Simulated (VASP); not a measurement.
Al: single point with r2SCAN

Al:

```
Al
1.0
     2.73788    0.00000    0.00000
    -1.36894    2.37108    0.00000
     0.00000    0.00000    4.68908
Al
2
Direct
  0.66667 0.33333 0.75000
  0.33333 0.66667 0.25000
```

This cell differs from its parent crystal: strain -0.025 along x and y, +0.000 along z.

```
Program             : VASP 6.6.1
Task                : single point
Functional          : r2SCAN
Potentials or basis : VASP PAW PBE potentials, release 64 (Al)
Cutoff              : 520 eV
k mesh              : 24 × 24 × 14
Occupations         : gaussian, width 0.15 eV
Spin                : no spin polarisation
```

```
Pressure               : 5.0 GPa
Band gap on the k mesh : zero (bands 3 and 4 overlap by 7.47 eV)
```

Stress tensor (GPa, compression positive):
```
6.47 0.00 0.00
0.00 6.47 0.00
0.00 0.00 1.93
```

Levels at points of the mesh, in eV from the Fermi level:
```tsv
k point	band 1	band 2	band 3	band 4	band 5	band 6	band 7	band 8
(0.00, 0.00, 0.00)	-12.43	-5.62	-5.27	12.42	12.78	12.78	12.90	12.90
(0.50, 0.00, 0.00)	-5.71	-5.58	0.60	0.99	1.26	1.86	7.08	9.05
(0.00, 0.00, 0.50)	-10.65	-10.65	2.88	2.88	13.64	13.64	13.64	13.64
(0.50, 0.00, 0.50)	-4.44	-4.44	-3.32	-3.32	8.01	8.01	8.57	8.57
```

It took 5.5 min on 1 thread of Oxide Virtual Turin-like Processor (shared host), peak memory 0.2 GiB.

Caveat: the cell differs from its parent crystal (strain -0.025 along x and y, +0.000 along z); the cell stands under pressure; the PAW data sets were made with another functional, which shifts forces and pressure a little.
